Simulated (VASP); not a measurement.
C, 12 atoms in the cell. Symmetry: R-3m, No. 166, trigonal system. Conventional cell: a = 2.522 Å, b = 2.522 Å, c = 37.067 Å, α = 90.00°, β = 90.00°, γ = 120.00°. C (site symmetry 3m) has 4 C at 1.54 Å within 2.1 Å. C (site symmetry 3m) has 4 C at 1.54 Å within 2.1 Å. Within 2.1 Å of C (site symmetry 3m) lie 4 C at 1.54 Å. Within 2.1 Å of C (site symmetry 3m) lie 4 C at 1.54 Å. Within 2.1 Å of C (site symmetry 3m) lie 4 C at 1.54 Å. C (site symmetry 3m) has 6 C at 1.54 to 2.12 Å within 2.2 Å.  This cell differs from its parent crystal: the part above a cut slid along it.

```yaml
Program: VASP 6.6.1
Task: single point
Functional: r2SCAN
Potentials_or_basis: VASP PAW PBE potentials, release 64 (C)
Cutoff: 660 eV
k_mesh: 10 × 10 × 2
Occupations: gaussian, width 0.05 eV
Spin: no spin polarisation
Dipole_correction: no
Further_INCAR_settings: ALGO = Normal; EDIFF = 1e-06; NBANDS = 36
```

Potentials or basis: VASP PAW PBE potentials, release 64 (C).

Command:

```console
$ cat potpaw_PBE.64/C/POTCAR > POTCAR
$ cp INCAR.step1 INCAR
$ mpirun -np 1 vasp_std > vasp.out
$ cp INCAR.step2 INCAR
$ mpirun -np 1 vasp_std > vasp.out
```

Hardware: 1 thread of Oxide Virtual Turin-like Processor, with other jobs on the host.

Question: How long does it take, and how much memory?

Answer: It took 16 min on 1 thread of Oxide Virtual Turin-like Processor (shared host), peak memory 0.29 GiB. Counts: k points 62.
